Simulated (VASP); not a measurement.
# Mg15Si4Ge4 (a cell with a defect) in VASP: further runs

Runs on Mg15Si4Ge4 (a cell with a defect). Level: PBE. Tasks: single point.

Everything below comes from runs of VASP 6.6.1. Logs are shortened: lines on timing, memory, paths and dates and some standing lists are left out, and cuts for length are marked.

### 1 The cell of the first run

The cell holds a defect, 23 atoms: a = 8.974 Å, b = 8.974 Å, c = 8.974 Å, α = 60.03°, β = 60.03°, γ = 60.03°.

### 2 Single point, PBE

Contents of INCAR:

```
PREC     = Accurate       # precision mode
ENCUT    = 520            # plane-wave cutoff, eV
EDIFF    = 1E-6           # SCF threshold, eV
ISMEAR   = -1             # smearing method
SIGMA    = 0.05           # smearing width, eV
LREAL    = F              # projectors in reciprocal space
LASPH    = T              # aspherical terms in the spheres
NELM     = 120            # most SCF steps
ALGO     = Normal         # electronic algorithm
ISIF     = 2              # what is computed and relaxed
LWAVE    = F              # write WAVECAR
LCHARG   = T              # write CHGCAR
GGA      = PE             # functional
LELF     = T              # ELF
LVHAR    = T            
NELECT   = 104.0        
NBANDS   = 68             # bands
GGA_COMPAT= F
```

Contents of KPOINTS:

```
regular mesh
0
Gamma
  2 2 2
```

Contents of POSCAR:

```
Mg15Si4Ge4
1.0
   -4.4888990000     -2.5916670000      7.3261030000
    4.4888990000     -2.5916670000      7.3261030000
    0.0000000000      5.1833340000      7.3261030000
Mg Si Ge
15 4 4
Direct
    0.3880875433      0.3607088921      0.3752663848
    0.8984532522      0.8343172581      0.8781537424
    0.1451932608      0.1263690458      0.0983342128
    0.6323403473      0.6523229755      0.5979200916
    0.8986552703      0.8634796069      0.3534919438
    0.6321738337      0.6277406754      0.1184717898
    0.1592011474      0.1383942636      0.6032928239
    0.8950138548      0.3561512072      0.8573638517
    0.4045745027      0.8697219698      0.3755984307
    0.5898186774      0.1100351046      0.6788464629
    0.1459388263      0.5867596155      0.1143685459
    0.3758558383      0.8371493537      0.9103610778
    0.8746068953      0.3573531099      0.3440893623
    0.1070454716      0.6230294579      0.6008509393
    0.6171215124      0.1223008448      0.1028944926
    0.0247307010     -0.0434597395     -0.0290043881
    0.5206933880      0.4695004340     -0.0175075247
    0.5495710357      0.0020871203      0.4792309811
    0.0306950764      0.4996742181      0.4560077739
    0.5099103967      0.4795688809      0.4927139156
    0.0528580828     -0.0258917398      0.4905120490
    0.0382065735      0.4702501547     -0.0342346213
    0.4599602719     -0.0407415705      0.0356479583
```

Potentials or basis: VASP PAW PBE potentials, release 64 (Mg, Si, Ge_d).

Launch:

```
$ cat potpaw_PBE.64/Mg/POTCAR potpaw_PBE.64/Si/POTCAR potpaw_PBE.64/Ge_d/POTCAR > POTCAR
$ mpirun -np 1 vasp_std > vasp.out
```

OUTCAR:

```text
PREC = Accurate
   ENCUT = 520
   EDIFF = 1E-6
   ISMEAR = -1
   LREAL = F
   LASPH = T
   NELM = 120
   ISIF = 2
   GGA = PE
   NELECT = 104.0

 ion  position               nearest neighbor table
   1  0.388  0.361  0.375-  20 2.62  19 2.64  18 2.65   7 2.86  17 2.89  14 3.12  11 3.20  10 3.24
                             6 3.25  15 3.25
   2  0.898  0.834  0.878-  16 2.51  22 2.68  21 2.86   6 3.01  11 3.07  14 3.13  23 3.22  10 3.27
                            15 3.27   7 3.59
   3  0.145  0.126  0.098-  23 2.36  22 2.52  21 2.89  13 3.04  12 3.06  16 3.07   8 3.12   5 3.23
                             9 3.41
   4  0.632  0.652  0.598-  18 2.58  17 2.85   9 2.86  19 2.93  20 2.95   5 3.04  12 3.21   8 3.33
                            13 3.50
   5  0.899  0.863  0.353-  18 2.57  19 2.67  16 2.82  14 2.90  21 2.95   4 3.04   3 3.23  11 3.28
                            15 3.38  10 3.65
   6  0.632  0.628  0.118-  23 2.48  20 2.75  12 2.96  17 2.98  13 2.99  22 2.99   2 3.01   9 3.17
                             1 3.25   8 3.38
   7  0.159  0.138  0.603-  19 2.66  16 2.76  21 2.82  18 2.86   1 2.86   8 3.01   9 3.16  12 3.37
                            13 3.49   2 3.59
   8  0.895  0.356  0.857-  22 2.68  17 2.75  16 2.94  19 2.94   7 3.01  14 3.05   3 3.12  15 3.26
                             4 3.33   6 3.38
   9  0.405  0.870  0.376-  23 2.58  21 2.58  18 2.80   4 2.86  20 2.88  15 2.98   7 3.16   6 3.17
                             3 3.41  14 3.49
  10  0.590  0.110  0.679-  23 2.64  18 2.65  20 2.75  12 3.10   1 3.24   2 3.27  13 3.44   5 3.65
[... 16 lines left out ...]
  19  0.031  0.500  0.456-  11 2.52  14 2.54   1 2.64   7 2.66   5 2.67   4 2.93   8 2.94  13 3.01

  20  0.510  0.480  0.493-   1 2.62  13 2.68   6 2.75  10 2.75   9 2.88   4 2.95  14 2.96
  21  0.053  0.974  0.491-   9 2.58  14 2.64   7 2.82   2 2.86  13 2.86   3 2.89   5 2.95
  22  0.038  0.470  0.966-   3 2.52   2 2.68   8 2.68  14 2.71  11 2.74  13 2.79   6 2.99
  23  0.460  0.959  0.036-   3 2.36  12 2.44   6 2.48   9 2.58  10 2.64  15 2.88   2 3.22

  LATTYP: Found a trigonal (rhomboedric) cell.
 ALAT       =     8.9743377047
 COS(alpha) =     0.4996143490

  Lattice vectors:

 A1 = (  -4.4888990000,  -2.5916670000,   7.3261030000)
 A2 = (   4.4888990000,  -2.5916670000,   7.3261030000)
 A3 = (   0.0000000000,   5.1833340000,   7.3261030000)

Analysis of symmetry for initial positions (statically):
=====================================================================
 Subroutine PRICEL returns:
 Original cell was already a primitive cell.

 Routine SETGRP: Setting up the symmetry group for a
 trigonal (rhombohedral) supercell.

 Subroutine GETGRP returns: Found  1 space group operations
 (whereof  1 operations were pure point group operations)
 out of a pool of 12 trial point group operations.

The static configuration has the point symmetry C_1 .

Analysis of symmetry for dynamics (positions and initial velocities):
=====================================================================
 Subroutine PRICEL returns:
 Original cell was already a primitive cell.

 Routine SETGRP: Setting up the symmetry group for a
 trigonal (rhombohedral) supercell.

 Subroutine GETGRP returns: Found  1 space group operations
 (whereof  1 operations were pure point group operations)
 out of a pool of 12 trial point group operations.

The dynamic configuration has the point symmetry C_1 .

 Subroutine INISYM returns: Found  1 space group operations
 (whereof  1 operations are pure point group operations),
 and found     1 'primitive' translations

----------------------------------------------------------------------------------------

                                     Primitive cell

  volume of cell :     511.3795

  direct lattice vectors                    reciprocal lattice vectors
    -4.488899000 -2.591667000  7.326103000    -0.111385888 -0.064308673  0.045499406
     4.488899000 -2.591667000  7.326103000     0.111385888 -0.064308673  0.045499406
     0.000000000  5.183334000  7.326103000     0.000000000  0.128617347  0.045499406

  length of vectors
     8.974337705  8.974337705  8.974337665     0.136428067  0.136428067  0.136428068

  position of ions in fractional coordinates (direct lattice)
     0.388087543  0.360708892  0.375266385
     0.898453252  0.834317258  0.878153742
     0.145193261  0.126369046  0.098334213
     0.632340347  0.652322975  0.597920092
     0.898655270  0.863479607  0.353491944
     0.632173834  0.627740675  0.118471790
[... 15 lines left out ...]
     0.038206573  0.470250155  0.965765379
     0.459960272  0.959258429  0.035647958

  ion indices of the primitive-cell ions
   primitive index   ion index
                 1           1
                 2           2
                 3           3
                 4           4
                 5           5
                 6           6
[... 15 lines left out ...]
                22          22
                23          23

----------------------------------------------------------------------------------------

 KPOINTS: regular mesh

Automatic generation of k-mesh.
 Grid dimensions read from file:
 generate k-points for:    2    2    2

 Generating k-lattice:

  Cartesian coordinates                     Fractional coordinates (reciprocal lattice)
    -0.055692944 -0.032154337  0.022749703     0.500000000  0.000000000 -0.000000000
     0.055692944 -0.032154337  0.022749703     0.000000000  0.500000000 -0.000000000
     0.000000000  0.064308673  0.022749703    -0.000000000 -0.000000000  0.500000000

  Length of vectors
     0.068214033  0.068214033  0.068214034

  Shift w.r.t. Gamma in fractional coordinates (k-lattice)
     0.000000000  0.000000000  0.000000000

 Subroutine IBZKPT returns following result:
 ===========================================

 Found      8 irreducible k-points:

 Following reciprocal coordinates:
            Coordinates               Weight
  0.000000  0.000000  0.000000      1.000000
  0.500000 -0.000000  0.000000      1.000000
 -0.000000  0.500000  0.000000      1.000000
  0.000000  0.000000  0.500000      1.000000
  0.500000  0.500000  0.000000      1.000000
  0.500000 -0.000000  0.500000      1.000000
 -0.000000  0.500000  0.500000      1.000000
  0.500000  0.500000  0.500000      1.000000
   k-points           NKPTS =      8   k-points in BZ     NKDIM =      8   number of bands    NBANDS=     68
   number of dos      NEDOS =    301   number of ions     NIONS =     23
   total plane-waves  NPLWV = 343000
   dimension x,y,z NGX =    70 NGY =   70 NGZ =   70
   dimension x,y,z NGXF=   140 NGYF=  140 NGZF=  140
   ions per type =              15   4   4
   NGX,Y,Z   is equivalent  to a cutoff of  12.97, 12.97, 12.97 a.u.
   NGXF,Y,Z  is equivalent  to a cutoff of  25.93, 25.93, 25.93 a.u.
 SYSTEM =  unknown system
   PREC   = accura    normal or accurate (medium, high low for compatibility)
   ISTART =      0    job   : 0-new  1-cont  2-samecut
   ICHARG =      2    charge: 1-file 2-atom 10-const
   ISPIN  =      1    spin polarized calculation?
   LNONCOLLINEAR =      F non collinear calculations
   LSORBIT =      F    spin-orbit coupling
   LASPH  =      T    aspherical Exc in radial PAW
   ENCUT  =  520.0 eV  38.22 Ry    6.18 a.u.  16.69 16.69 16.69*2*pi/ulx,y,z
   NELM   =    120;   NELMIN=  2; NELMDL= -5     # of ELM steps
   EDIFF  = 0.1E-05   stopping-criterion for ELM
   LREAL  =      F    real-space projection
   EDIFFG = 0.1E-04   stopping-criterion for IOM
   NSW    =      0    number of steps for IOM
   IBRION =     -1    ionic relax: 0-MD 1-quasi-New 2-CG
   NFREE  =      0    steps in history (QN), initial steepest desc. (CG)
   ISIF   =      2    stress and relaxation
   ISYM   =      2    0-nonsym 1-usesym 2-fastsym
   POTIM  = 0.5000    time-step for ionic-motion
   TEBEG  =    0.0;   TEEND  =   0.0 temperature during run
   PSTRESS=    0.0 pullay stress
   NELECT =     104.0000    total number of electrons
   NUPDOWN=      -1.0000    fix difference up-down
   EMIN   =  10.00;   EMAX   =-10.00  energy-range for DOS
   EFERMI =   0.00;   METHOD = LEGACY
   ISMEAR =    -1;   SIGMA  =   0.05  broadening in eV -4-tet -1-fermi 0-gaus
   EFERMI_NEDOS =   21; number of points for ismear=-14 and -15
   IALGO  =     38    algorithm
   IMIX   =      4    mixing-type and parameters
     AMIX     =   0.40;   BMIX     =  1.00
     AMIX_MAG =   1.60;   BMIX_MAG =  1.00
  volume/ion in A,a.u.               =      22.23       150.04
  Fermi-wavevector in a.u.,A,eV,Ry     =   0.962731  1.819297 12.610567  0.926850
  Thomas-Fermi vector in A             =   2.092215
   LORBIT       =      0    0 simple, 1 ext, 2 COOP (PROOUT), +10 PAW based schemes
   GGA     = PE    functional components
   LHFCALC =     F    Hartree Fock is set to
   AEXX    =    0.0000 exact exchange contribution
   IVDW    =     0    specifies the selected vdW correction
   LEPSILON=     F    determine dielectric tensor
   LRPA    =     F    only Hartree local field effects (RPA)
 non-spin polarized calculation
  energy-cutoff  :      520.00
  volume of cell :      511.38
 maximum number of plane-waves:     13803
 NGX is ok and might be reduce to    70
   NGX = 33   NGY = 33   NGZ = 33

 number of electron     104.0000006 magnetization

 Free energy of the ion-electron system (eV)
  ---------------------------------------------------
  ext. energy  EPLUGINS =         0.00000000
  ---------------------------------------------------
  free energy    TOTEN  =       -55.24628451 eV

  energy without entropy =      -55.21358123  energy(sigma->0) =      -55.22993287

 E-fermi :   3.5784     XC(G=0):  -8.8977

 val. band max:        3.5270971392   @ k =   0.0000   0.0000   0.0000
 cond. band min:       3.6180382548   @ k =   0.0000   0.0000   0.0000
 fundamental gap:      0.0909411156
 Fermi energy:         3.5783759142

 k-point     1 :       0.0000    0.0000    0.0000
  band No.  band energies     occupation
      1     -20.4150      2.00000
      2     -20.3994      2.00000
      3     -20.3744      2.00000
      4     -20.3641      2.00000
      5     -20.3578      2.00000
      6     -20.2417      2.00000
[... 525 lines left out ...]
     63       6.2872      0.00000
     64       6.4874      0.00000
 [bands above 64 left out]

------------------------ aborting loop because EDIFF is reached ----------------------------------------

  FORCE on cell =-STRESS in cart. coord.  units (eV):
  Direction    XX          YY          ZZ          XY          YZ          ZX
  --------------------------------------------------------------------------------------
  -------------------------------------------------------------------------------------
  Total       22.5177359     17.1551193     19.0658739     -1.4164102     -0.6949717     -0.6511391
  in kB       70.5491848     53.7478406     59.7343299     -4.4376836     -2.1773809     -2.0400513
  external PRESSURE =      61.3437851 kB  Pullay stress =       0.0000000 kB

 VOLUME and BASIS-vectors are now :
 -----------------------------------------------------------------------------
  energy-cutoff  :      520.00
  volume of cell :      511.38
      direct lattice vectors                 reciprocal lattice vectors
    -4.488899000 -2.591667000  7.326103000    -0.111385888 -0.064308673  0.045499406
     4.488899000 -2.591667000  7.326103000     0.111385888 -0.064308673  0.045499406
     0.000000000  5.183334000  7.326103000     0.000000000  0.128617347  0.045499406

 POSITION                                       TOTAL-FORCE (eV/Angst)
 -----------------------------------------------------------------------------------
     -0.12290      0.00450      8.23500        -0.166377     -1.157219      0.270793
     -0.28790      0.06100     19.12790         0.282470     -0.473375     -0.657725
     -0.08450     -0.19410      2.70990         0.890833      0.954584     -0.545369
      0.08970     -0.23020     13.79200        -1.034008      1.035937     -0.463007
     -0.15790     -2.73460     15.49930         0.095927     -0.845558      0.351858
     -0.01990     -2.65120     10.09820        -1.284083      0.562546     -0.845743
[... 15 lines left out ...]
      1.93940      3.68813     10.80030         0.903040      0.051917      0.169895
      2.24130     -3.49337     10.65850        -1.127560     -1.477906      2.003983
 -----------------------------------------------------------------------------------
    total drift:                                0.000302     -0.000091      0.001131

  FREE ENERGIE OF THE ION-ELECTRON SYSTEM (eV)
  ---------------------------------------------------
  free  energy   TOTEN  =       -55.2462845112 eV

  energy  without entropy=      -55.2135812298  energy(sigma->0) =      -55.22993287
```

It took 12 min on 1 thread of Oxide Virtual Turin-like, shared host; peak memory 0.78 GiB.

Results:

| Item | Value |
| --- | --- |
| Free energy | -55.2463 eV |
| Largest force | 2.733 eV/Å |

Forces on the atoms (eV/Å):
```
Mg  -0.166 -1.157  0.271
Mg   0.282 -0.473 -0.658
Mg   0.891  0.955 -0.545
Mg  -1.034  1.036 -0.463
Mg   0.096 -0.846  0.352
Mg  -1.284  0.563 -0.846
Mg  -0.471  0.563 -0.767
Mg   0.394  0.391 -0.298
Mg  -0.263  0.560 -0.353
Mg   0.106 -0.704  0.582
Mg  -0.478 -0.842 -0.423
Mg  -0.406 -0.322 -1.355
Mg  -0.186  0.452  0.263
Mg  -0.803 -0.092  1.175
Mg  -0.329 -0.224 -0.051
Si   0.945  0.121  1.119
Si   0.396 -0.428  0.603
Si   0.630  0.384 -0.661
Si   0.461  1.244 -0.571
Ge   0.160 -0.003  0.744
Ge   1.285  0.249 -0.292
Ge   0.903  0.052  0.170
Ge  -1.128 -1.478  2.004
```

Caveat: the k points lie up to 0.43 Å⁻¹ apart; the cell carries a net charge on a neutralising background, which shifts energy and pressure; the cell is charged against a uniform background, so pressure and absolute levels hang on convention.

### 3 Single point, PBE

Contents of INCAR:

```
  PREC = Accurate
  ENCUT = 520
  EDIFF = 1E-6
  ISMEAR = -1
  SIGMA = 0.05
  LREAL = F
  LASPH = T
  NELM = 120
  ALGO = Normal
  ISIF = 2
  LWAVE = F
  LCHARG = F
  GGA = PE
  NBANDS = 68
  NELECT = 104.0
  GGA_COMPAT = F
```

KPOINTS is that of step 2.

Contents of POSCAR:

```
Mg15Si4Ge4
1.0
   -4.4888990000     -2.5916670000      7.3261030000
    4.4888990000     -2.5916670000      7.3261030000
    0.0000000000      5.1833340000      7.3261030000
Mg Si Ge
15 4 4
Direct
    0.4825588896      0.3487844385      0.2791379196
    0.8697055545      0.8776362297      0.8628863276
    0.1364546171      0.1274100830      0.1176751172
    0.6584519290      0.5793233944      0.5975114587
    0.9114209504      0.8171884894      0.3456038220
    0.5974165191      0.6692604167      0.0847919147
    0.2051721960      0.0438185990      0.5943088419
    0.9679006012      0.3036842756      0.8290271402
    0.3830415640      0.8209663202      0.3697210137
    0.5924733239      0.1428307724      0.6195362601
    0.2292587828      0.5770055242      0.0401611391
    0.4410720567      0.8775710735      0.8204340846
    0.8385370479      0.3932162688      0.3378123855
    0.1657024900      0.5273501903      0.5881468879
    0.6923467080      0.0903950936      0.0873387856
    0.0681046355     -0.0632416033     -0.0364623696
    0.5930657477      0.4612294110     -0.0496819285
    0.5582276523     -0.0055408798      0.4480089590
    0.0283007824      0.4863195527      0.4185770278
    0.4734979633      0.4742999417      0.5347092341
    0.0029439509     -0.0205139171      0.4653114189
    0.0171934912      0.4974003303     -0.0562464573
    0.5059069772      0.0235392519     -0.0346401910
```

Potentials or basis: VASP PAW PBE potentials, release 64 (Mg, Si, Ge_d).

Launch:

```
$ cat potpaw_PBE.64/Mg/POTCAR potpaw_PBE.64/Si/POTCAR potpaw_PBE.64/Ge_d/POTCAR > POTCAR
$ mpirun -np 1 vasp_std > vasp.out
```

It took 10 min on 1 thread of Oxide Virtual Turin-like, shared host; peak memory 0.77 GiB.

Results (log left out):

```
Free energy   : -53.9828 eV
Largest force : 1.752 eV/Å
```

Forces in eV/Å, atoms in the order of the input:
```
Mg   0.559  1.432  0.414
Mg  -1.033 -0.738 -0.746
Mg  -0.100 -0.388 -0.057
Mg   0.191  0.109  0.615
Mg   0.409 -0.610  0.878
Mg  -1.690  0.131  0.184
Mg   1.101 -0.211 -0.423
Mg   0.652  0.313 -0.655
Mg   0.761 -0.404  0.245
Mg  -1.197 -0.755  0.222
Mg   0.010  0.352 -0.740
Mg  -0.072  0.542 -1.130
Mg  -0.896 -0.533 -0.230
Mg   1.604 -0.101 -0.022
Mg   0.448 -0.094 -0.242
Si   0.316 -0.199  0.437
Si   0.416 -0.936 -0.106
Si  -0.162  0.720 -0.630
Si  -1.451  0.815 -0.538
Ge  -0.396 -1.511  0.793
Ge   0.006  0.613  0.628
Ge   0.305  0.537  0.473
Ge   0.220  0.915  0.631
```

Levels at points of the mesh, in eV from the Fermi level:
| k point | band 48 | band 49 | band 50 | band 51 | band 52 | band 53 | band 54 | band 55 | band 56 | band 57 |
| --- | --- | --- | --- | --- | --- | --- | --- | --- | --- | --- |
| (0.00, 0.00, 0.00) | -0.68 | -0.49 | -0.39 | -0.22 | -0.06 | 0.03 | 0.10 | 0.20 | 0.32 | 0.40 |
| (0.50, 0.00, 0.00) | -1.22 | -0.77 | -0.67 | -0.26 | -0.13 | 0.39 | 0.54 | 0.58 | 0.71 | 0.97 |
| (0.00, 0.50, 0.00) | -1.19 | -0.68 | -0.56 | -0.49 | -0.17 | 0.27 | 0.61 | 0.73 | 0.86 | 0.92 |
| (0.00, 0.00, 0.50) | -1.44 | -0.65 | -0.61 | -0.44 | -0.10 | 0.36 | 0.55 | 0.60 | 0.72 | 0.96 |
| (0.50, 0.50, 0.00) | -1.26 | -1.11 | -0.79 | -0.77 | -0.37 | 0.98 | 1.09 | 1.13 | 1.34 | 1.42 |
| (0.50, 0.00, 0.50) | -1.18 | -1.05 | -0.87 | -0.65 | -0.43 | 0.78 | 1.07 | 1.16 | 1.36 | 1.42 |
| (0.00, 0.50, 0.50) | -1.27 | -1.02 | -0.89 | -0.52 | -0.34 | 0.83 | 0.87 | 0.99 | 1.19 | 1.33 |
| (0.50, 0.50, 0.50) | -1.10 | -0.77 | -0.68 | -0.24 | -0.20 | 0.27 | 0.36 | 0.75 | 0.80 | 0.88 |

Caveat: the k points lie up to 0.43 Å⁻¹ apart; the cell carries a net charge on a neutralising background, which shifts energy and pressure; the cell is charged against a uniform background, so pressure and absolute levels hang on convention.

(Part 1 of 2 ends here.)
